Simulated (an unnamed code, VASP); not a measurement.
# One calculation of SiGe2, two programs

```
Si Ge
1.0
     0.00000    2.89142    2.89142
     2.89142    0.00000    2.89142
     2.89142    2.89142    0.00000
Si Ge
1 2
Direct
  0.00000 0.00000 0.00000
  0.75000 0.75000 0.75000
  0.25000 0.25000 0.25000
```

Alike in both runs: task relaxation of cell and atoms; functional PBEsol; k mesh 6 × 6 × 6; occupations gaussian, width 0.1 eV; no spin polarisation.

```csv
,VASP,unnamed code
version,VASP 6.6.1,unnamed code
potentials or method,"VASP PAW PBE potentials, release 64 (Si, Ge_d), cutoff 600 eV","scalar-relativistic, plane waves, PAW"
valence electrons in the cell,32,32
```

```csv
,VASP,unnamed code,unnamed code less VASP
"gap on the k mesh at the Fermi level, each at its own relaxed structure (eV)",none,none,-
relaxed volume (Å³/atom),19.22,19.12,-0.100
relaxed cell length with the largest relative difference (Å),4.336,4.329,-0.0076
```

VASP's potentials were made for PBE, not for PBEsol. A gap of «none» marks a metal or a gap that the smearing closes.

Noted on VASP's run: the volume moved by over 15 %.

How long it took:

|  | VASP | unnamed code |
| --- | --- | --- |
| wall time | not given | 3 s |
| run on | 1 core | 2 threads |
| processor | Intel Xeon 6975P-C (Granite Rapids) | Intel Xeon Platinum 8488C (Sapphire Rapids) |
| launch command | `mpirun -np 1 vasp_std > vasp.out` | `dft run input.yaml --threads 2 --pin off --max-ram 6144MiB --backend cpu --events-out ev --progress --plain --runs-dir out` |

Each time is that of a single run on a shared host, so it is rough. The unnamed code's time covers its whole relaxation, of 5 steps. The unnamed code was a development build.
